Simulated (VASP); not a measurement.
# Rh (Fm-3m) in VASP: further runs

Rh is run at these levels: LDA; tasks: single point.

Program: VASP 6.6.1. These are calculated values, not measurements. Logs are shortened: lines on timing, memory, paths and dates and some standing lists are left out, and cuts for length are marked.

## 1. The cell of the first run

It takes space group Fm-3m (No. 225, cubic). The conventional cell has a = 3.704 Å, b = 3.704 Å, c = 3.704 Å, α = 90.00°, β = 90.00°, γ = 90.00°. Within 3.5 Å of Rh (site symmetry m-3m) lie 12 Rh at 2.62 Å.

## 2. Single point, LDA

The input, INCAR:

```
ALGO     = Normal         # electronic algorithm
EDIFF    = 1E-6           # SCF threshold, eV
ENCUT    = 500            # plane-wave cutoff, eV
GGA_COMPAT= False        
ISIF     = 2              # what is computed and relaxed
ISMEAR   = -1             # smearing method
LASPH    = True           # aspherical terms in the spheres
LCHARG   = True           # write CHGCAR
LELF     = True           # ELF
LREAL    = False          # projectors in reciprocal space
LVHAR    = True         
LWAVE    = False          # write WAVECAR
NBANDS   = 14             # bands
NELM     = 120            # most SCF steps
PREC     = Accurate       # precision mode
SIGMA    = 0.15           # smearing width, eV
```

The input, KPOINTS:

```
k-points
0
Gamma
  20 20 20
```

The input, POSCAR:

```
Rh
1.0
    0.0000000000      1.8519603670      1.8519603670
    1.8519603670      0.0000000000      1.8519603670
    1.8519603670      1.8519603670      0.0000000000
Rh
1
Direct
    0.0000000000      0.0000000000      0.0000000000
```

Potentials or basis: VASP PAW LDA potentials, release 64 (Rh_pv).

The run is started by

```
> cat potpaw_LDA.64/Rh_pv/POTCAR > POTCAR
> mpirun -np 1 vasp_std > vasp.out
```

OUTCAR:

```text
EDIFF = 1E-6
   ENCUT = 500
   ISIF = 2
   ISMEAR = -1
   LASPH = True
   LREAL = False
   NELM = 120
   PREC = Accurate

 ion  position               nearest neighbor table
   1  0.000  0.000  0.000-

  LATTYP: Found a face centered cubic cell.
 ALAT       =     3.7039207340

  Lattice vectors:

 A1 = (   0.0000000000,   1.8519603670,   1.8519603670)
 A2 = (   1.8519603670,   0.0000000000,   1.8519603670)
 A3 = (   1.8519603670,   1.8519603670,   0.0000000000)

Analysis of symmetry for initial positions (statically):
=====================================================================
 Subroutine PRICEL returns:
 Original cell was already a primitive cell.

 Routine SETGRP: Setting up the symmetry group for a
 face centered cubic supercell.

 Subroutine GETGRP returns: Found 48 space group operations
 (whereof 48 operations were pure point group operations)
 out of a pool of 48 trial point group operations.

The static configuration has the point symmetry O_h .

Analysis of symmetry for dynamics (positions and initial velocities):
=====================================================================
 Subroutine PRICEL returns:
 Original cell was already a primitive cell.

 Routine SETGRP: Setting up the symmetry group for a
 face centered cubic supercell.

 Subroutine GETGRP returns: Found 48 space group operations
 (whereof 48 operations were pure point group operations)
 out of a pool of 48 trial point group operations.

The dynamic configuration has the point symmetry O_h .

 Subroutine INISYM returns: Found 48 space group operations
 (whereof 48 operations are pure point group operations),
 and found     1 'primitive' translations

----------------------------------------------------------------------------------------

                                     Primitive cell

  volume of cell :      12.7035

  direct lattice vectors                    reciprocal lattice vectors
     0.000000000  1.851960367  1.851960367    -0.269984179  0.269984179  0.269984179
     1.851960367  0.000000000  1.851960367     0.269984179 -0.269984179  0.269984179
     1.851960367  1.851960367  0.000000000     0.269984179  0.269984179 -0.269984179

  length of vectors
     2.619067468  2.619067468  2.619067468     0.467626316  0.467626316  0.467626316

  position of ions in fractional coordinates (direct lattice)
     0.000000000  0.000000000  0.000000000

  ion indices of the primitive-cell ions
   primitive index   ion index
                 1           1
[... 79 lines left out ...]
   ISYM   =      2    0-nonsym 1-usesym 2-fastsym
   POTIM  = 0.5000    time-step for ionic-motion
   TEBEG  =    0.0;   TEEND  =   0.0 temperature during run
   PSTRESS=    0.0 pullay stress
   NELECT =      15.0000    total number of electrons
   NUPDOWN=      -1.0000    fix difference up-down
   EMIN   =  10.00;   EMAX   =-10.00  energy-range for DOS
   EFERMI =   0.00;   METHOD = LEGACY
   ISMEAR =    -1;   SIGMA  =   0.15  broadening in eV -4-tet -1-fermi 0-gaus
   EFERMI_NEDOS =   21; number of points for ismear=-14 and -15
   IALGO  =     38    algorithm
   IMIX   =      4    mixing-type and parameters
     AMIX     =   0.40;   BMIX     =  1.00
     AMIX_MAG =   1.60;   BMIX_MAG =  1.00
  volume/ion in A,a.u.               =      12.70        85.73
  Fermi-wavevector in a.u.,A,eV,Ry     =   1.730335  3.269859 40.736656  2.994060
  Thomas-Fermi vector in A             =   2.804911
   LORBIT       =      0    0 simple, 1 ext, 2 COOP (PROOUT), +10 PAW based schemes
   GGA     = CA    functional components
   LHFCALC =     F    Hartree Fock is set to
   AEXX    =    0.0000 exact exchange contribution
   IVDW    =     0    specifies the selected vdW correction
   LEPSILON=     F    determine dielectric tensor
   LRPA    =     F    only Hartree local field effects (RPA)
 non-spin polarized calculation
  energy-cutoff  :      500.00
  volume of cell :       12.70
 maximum number of plane-waves:       332
   NGX =  9   NGY =  9   NGZ =  9

 number of electron      14.9999993 magnetization

 Free energy of the ion-electron system (eV)
  ---------------------------------------------------
  ext. energy  EPLUGINS =         0.00000000
  ---------------------------------------------------
  free energy    TOTEN  =        -8.70107622 eV

  energy without entropy =       -8.61319654  energy(sigma->0) =       -8.65713638

 E-fermi :  13.2263     XC(G=0): -14.8603

 val. band max:       13.2074957137   @ k =   0.3500   0.1000   0.0000
 cond. band min:      13.2289618398   @ k =  -0.3000   0.2500   0.1000
 fundamental gap:      0.0214661262
 Fermi energy:        13.2263369623

 k-point     1 :       0.0000    0.0000    0.0000
  band No.  band energies     occupation
      1     -33.0574      2.00000
      2     -33.0574      2.00000
      3     -33.0574      2.00000
      4       4.6154      2.00000
      5       9.7290      2.00000
      6       9.7290      2.00000
      7       9.7290      2.00000
      8      12.1332      1.99863
      9      12.1332      1.99863
     10      29.0856      0.00000
     11      33.3800      0.00000
     12      34.9512      0.00000
     13      34.9512      0.00000
     14      34.9512      0.00000
[... 377 lines left out ...]
      1     -33.8744      2.00000
      2     -33.1953      2.00000
      3     -33.1626      2.00000
      4       6.6368      2.00000
      5       9.7980      2.00000
      6       9.8939      2.00000
      7      11.4131      1.99999
      8      13.0232      1.58961
      9      13.8716      0.02674
     10      25.3562      0.00000
     11      29.7222      0.00000
     12      33.3829      0.00000
     13      35.7587      0.00000
     14      37.3642      0.00000

 [... further k-points ...]

------------------------ aborting loop because EDIFF is reached ----------------------------------------

  FORCE on cell =-STRESS in cart. coord.  units (eV):
  Direction    XX          YY          ZZ          XY          YZ          ZX
  --------------------------------------------------------------------------------------
  -------------------------------------------------------------------------------------
  Total        1.2770494      1.2770494      1.2770494      0.0000000      0.0000000     -0.0000000
  in kB      161.0620519    161.0620519    161.0620519      0.0000000      0.0000000     -0.0000000
  external PRESSURE =     161.0620519 kB  Pullay stress =       0.0000000 kB

 VOLUME and BASIS-vectors are now :
 -----------------------------------------------------------------------------
  energy-cutoff  :      500.00
  volume of cell :       12.70
      direct lattice vectors                 reciprocal lattice vectors
     0.000000000  1.851960367  1.851960367    -0.269984179  0.269984179  0.269984179
     1.851960367  0.000000000  1.851960367     0.269984179 -0.269984179  0.269984179
     1.851960367  1.851960367  0.000000000     0.269984179  0.269984179 -0.269984179

 POSITION                                       TOTAL-FORCE (eV/Angst)
 -----------------------------------------------------------------------------------
      0.00000      0.00000      0.00000         0.000000     -0.000000      0.000000
 -----------------------------------------------------------------------------------
    total drift:                                0.000000     -0.000000      0.000000

  FREE ENERGIE OF THE ION-ELECTRON SYSTEM (eV)
  ---------------------------------------------------
  free  energy   TOTEN  =        -8.7010762249 eV

  energy  without entropy=       -8.6131965414  energy(sigma->0) =       -8.65713638
```

It took 35 s on 1 thread of Intel Xeon 8481C, shared host; peak memory 0.15 GiB.

What came out:

| Quantity | Value |
| --- | --- |
| Free energy | -8.7011 eV |
| Pressure | 16.1 GPa |
| Band gap on the k mesh | zero (an odd number of electrons rules out a gap without spin polarisation) |

Caveat: the cell stands under pressure.

## 3. Single point, LDA

This run uses another cell than the first one, of 13.14 Å³/atom.

The input, INCAR:

```
SYSTEM = Rh
ALGO = Normal
EDIFF = 1E-6
ENCUT = 500
GGA = CA
GGA_COMPAT = .FALSE.
ISIF = 2
ISMEAR = -1
LASPH = .TRUE.
LCHARG = .TRUE.
LELF = .TRUE.
LREAL = .FALSE.
LVHAR = .TRUE.
LWAVE = .FALSE.
NBANDS = 14
NELM = 120
PREC = Accurate
SIGMA = 0.15
```

The input, KPOINTS:

```
k-points
0
G
  20 20 20
  0 0 0
```

The input, POSCAR:

```
Rh
1.0
    0.0000000000      1.8728696595      1.8728696595
    1.8728696595      0.0000000000      1.8728696595
    1.8728696595      1.8728696595      0.0000000000
Rh
1
Direct
    0.0000000000      0.0000000000      0.0000000000
```

Potentials or basis: VASP PAW LDA potentials, release 64 (Rh_pv).

The run is started by

```
> cat potpaw_LDA.64/Rh_pv/POTCAR > POTCAR
> mpirun -np 1 vasp_std > vasp.out
```

It took 24 s on 1 thread of Intel Xeon 8481C, shared host; peak memory 0.15 GiB.

It converged, with:

- Free energy: -8.7280 eV
- Pressure: 4.0 GPa
- Band gap on the k mesh: zero (an odd number of electrons rules out a gap without spin polarisation)

Levels at points of the mesh, in eV from the Fermi level:
| k point | band 3 | band 4 | band 5 | band 6 | band 7 | band 8 | band 9 | band 10 | band 11 | band 12 |
| --- | --- | --- | --- | --- | --- | --- | --- | --- | --- | --- |
| (0.00, 0.00, 0.00) | -46.22 | -8.36 | -3.32 | -3.32 | -3.32 | -1.04 | -1.04 | 15.91 | 20.25 | 21.58 |
| (0.50, 0.00, 0.00) | -46.34 | -6.55 | -3.40 | -3.40 | 0.65 | 0.65 | 0.66 | 9.08 | 15.45 | 20.25 |
| (0.50, 0.50, 0.00) | -46.54 | -6.77 | -6.40 | 0.63 | 1.10 | 1.10 | 3.28 | 12.85 | 13.49 | 13.49 |

Caveat: the cell stands under pressure.

## 4. Single point, LDA

This run uses another cell than the first one, of 13.22 Å³/atom.

The input, INCAR:

```
SYSTEM = Rh
PREC     = Accurate       ! precision mode
ENCUT    = 500            ! plane-wave cutoff, eV
EDIFF    = 1E-6           ! SCF threshold, eV
ISMEAR   = 0              ! smearing method
SIGMA    = 0.1            ! smearing width, eV
LREAL    = .FALSE.        ! projectors in reciprocal space
LASPH    = .TRUE.         ! aspherical terms in the spheres
NELM     = 120            ! most SCF steps
ALGO     = Normal         ! electronic algorithm
ISIF     = 2              ! what is computed and relaxed
LWAVE    = .FALSE.        ! write WAVECAR
LCHARG   = .FALSE.        ! write CHGCAR
GGA      = CA             ! functional
NBANDS   = 14             ! bands
GGA_COMPAT= .FALSE.
```

The input, KPOINTS:

```
regular mesh
0
G
  20 20 20
  0 0 0
```

The input, POSCAR:

```
Rh
1.0
    0.0000000000      1.8768452935      1.8768452935
    1.8768452935      0.0000000000      1.8768452935
    1.8768452935      1.8768452935      0.0000000000
Rh
1
Direct
    0.0000000000      0.0000000000      0.0000000000
```

Potentials or basis: VASP PAW LDA potentials, release 64 (Rh_pv).

The run is started by

```
> cat potpaw_LDA.64/Rh_pv/POTCAR > POTCAR
> mpirun -np 1 vasp_std > vasp.out
```

OUTCAR:

```text
SYSTEM = Rh
   PREC = Accurate
   ENCUT = 500
   EDIFF = 1E-6
   ISMEAR = 0
   LREAL = .FALSE.
   LASPH = .TRUE.
   NELM = 120
   ISIF = 2
   GGA = CA

 ion  position               nearest neighbor table
   1  0.000  0.000  0.000-

  LATTYP: Found a face centered cubic cell.
 ALAT       =     3.7536905870

  Lattice vectors:

 A1 = (   0.0000000000,   1.8768452935,   1.8768452935)
 A2 = (   1.8768452935,   0.0000000000,   1.8768452935)
 A3 = (   1.8768452935,   1.8768452935,   0.0000000000)

[... 585 lines left out ...]
     14      36.1068      0.00000

 [... further k-points ...]

------------------------ aborting loop because EDIFF is reached ----------------------------------------

  FORCE on cell =-STRESS in cart. coord.  units (eV):
  Direction    XX          YY          ZZ          XY          YZ          ZX
  --------------------------------------------------------------------------------------
  -------------------------------------------------------------------------------------
  Total        0.0795082      0.0795082      0.0795082      0.0000000      0.0000000      0.0000000
  in kB        9.6340040      9.6340040      9.6340040      0.0000000      0.0000000      0.0000000
  external PRESSURE =       9.6340040 kB  Pullay stress =       0.0000000 kB

 VOLUME and BASIS-vectors are now :
 -----------------------------------------------------------------------------
  energy-cutoff  :      500.00
  volume of cell :       13.22
      direct lattice vectors                 reciprocal lattice vectors
     0.000000000  1.876845293  1.876845293    -0.266404483  0.266404483  0.266404483
     1.876845293  0.000000000  1.876845293     0.266404483 -0.266404483  0.266404483
     1.876845293  1.876845293  0.000000000     0.266404483  0.266404483 -0.266404483

 POSITION                                       TOTAL-FORCE (eV/Angst)
 -----------------------------------------------------------------------------------
      0.00000      0.00000      0.00000         0.000000      0.000000     -0.000000
 -----------------------------------------------------------------------------------
    total drift:                                0.000000     -0.000000      0.000000

  FREE ENERGIE OF THE ION-ELECTRON SYSTEM (eV)
  ---------------------------------------------------
  free  energy   TOTEN  =        -8.6873376627 eV

  energy  without entropy=       -8.6818895703  energy(sigma->0) =       -8.68461362
```

OSZICAR:

```text
N       E                     dE             d eps       ncg     rms          rms(c)
DAV:   1     0.116044197685E+03    0.11604E+03   -0.84961E+03  7210   0.113E+03
DAV:   2    -0.772564588201E+01   -0.12377E+03   -0.11827E+03  7972   0.337E+02
DAV:   3    -0.924874701008E+01   -0.15231E+01   -0.15201E+01  8566   0.413E+01
DAV:   4    -0.925415000885E+01   -0.54030E-02   -0.54029E-02  8020   0.251E+00
DAV:   5    -0.925419651090E+01   -0.46502E-04   -0.46501E-04  8386   0.204E-01    0.117E+01
DAV:   6    -0.871553514500E+01    0.53866E+00   -0.85671E-01  7468   0.129E+01    0.401E+00
DAV:   7    -0.869272673569E+01    0.22808E-01   -0.17113E-02  8182   0.161E+00    0.185E+00
DAV:   8    -0.868750251735E+01    0.52242E-02   -0.47078E-03  7588   0.962E-01    0.218E-01
DAV:   9    -0.868733131032E+01    0.17121E-03   -0.16326E-04  7516   0.181E-01    0.462E-02
DAV:  10    -0.868733774013E+01   -0.64298E-05   -0.29233E-06  7990   0.199E-02    0.321E-03
DAV:  11    -0.868733766273E+01    0.77406E-07   -0.22667E-07  3866   0.663E-03
   1 F= -.86873377E+01 E0= -.86846136E+01  d E =-.544809E-02
```

stdout:

```text
POSCAR found type information on POSCAR Rh
 POSCAR found :  1 types and       1 ions
 scaLAPACK will be used
 LDA part: xc-table for (Slater(with rela. corr.)+CA(PZ))
 , standard interpolation
 POSCAR, INCAR and KPOINTS ok, starting setup
 FFT: planning ... GRIDC
 FFT: planning ... GRID_SOFT
 FFT: planning ... GRID
 WAVECAR not read
 entering main loop
```

It took 42 s on 1 thread of Intel Xeon (Emerald Rapids), shared host; peak memory 0.15 GiB.

What came out:

```
Free energy            : -8.6873 eV
Pressure               : 1.0 GPa
Band gap on the k mesh : zero (an odd number of electrons rules out a gap without spin polarisation)
```

## 5. The runs side by side

| cell | smearing | gap on the mesh (eV) | pressure (GPa) |
| --- | --- | --- | --- |
| a = 2.619 Å, angles 60.0°, 1 atom | fermi-dirac 0.15 eV | none | 16.1 |
| a = 2.649 Å, angles 60.0°, 1 atom | fermi-dirac 0.15 eV | none | 4.0 |
| a = 2.654 Å, angles 60.0°, 1 atom | gaussian 0.1 eV | none | 1.0 |

Alike in all rows: task single point; level LDA; potentials or basis VASP PAW LDA potentials, release 64 (Rh_pv); no spin polarisation; k mesh 20 × 20 × 20; cutoff (eV) 500.

Caveats: the cell stands under pressure (at least some runs).

Total energies depend on the potentials used, so only differences within one code and one set of settings carry meaning.

The gap in the log of VASP goes by the Fermi energy; the results here count the filled bands.